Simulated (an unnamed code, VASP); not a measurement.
**InAs in VASP and in the unnamed code**

```xyz
2
Lattice="0.0000 3.0536 3.0536 3.0536 0.0000 3.0536 3.0536 3.0536 0.0000" Properties=species:S:1:pos:R:3 pbc="T T T"
In    1.5268    1.5268    1.5268
As    0.0000    0.0000    0.0000
```

Alike in both runs: task single point; functional LDA; k mesh 6 × 6 × 6; occupations gaussian, width 0.1 eV; no spin polarisation.

|  | VASP | unnamed code |
| --- | --- | --- |
| version | VASP 6.6.1 | unnamed code |
| potentials or method | VASP PAW LDA potentials, release 64 (In_d, As), cutoff 520 eV | scalar-relativistic, plane waves, PAW |
| valence electrons in the cell | 18 | 28 |

|  | VASP | unnamed code | unnamed code less VASP |
| --- | --- | --- | --- |
| gap on the k mesh at the Fermi level (eV) | none | none | - |
| pressure (GPa) | -2.0 | -2.1 | -0.13 |

LDA's correlation is that of Perdew and Zunger in VASP and of Perdew and Wang (1992) in the unnamed code. A gap of «none» marks a metal or a gap that the smearing closes. VASP's potentials hold 18 valence electrons a cell and the unnamed code's 28, so a difference there can come from the potentials and not from the codes.

How long it took:

- unnamed code: 0.69 s of wall time on 4 threads of an Intel Xeon Platinum 8488C (Sapphire Rapids), started by `dft run input.yaml --threads 4 --pin off --max-ram 10240MiB --backend cpu --events-out ev --progress --plain --runs-dir out`.

Each time is that of a single run on a host shared with other jobs, which can slow it. A time includes anything else that the run computed. The unnamed code was a development build.
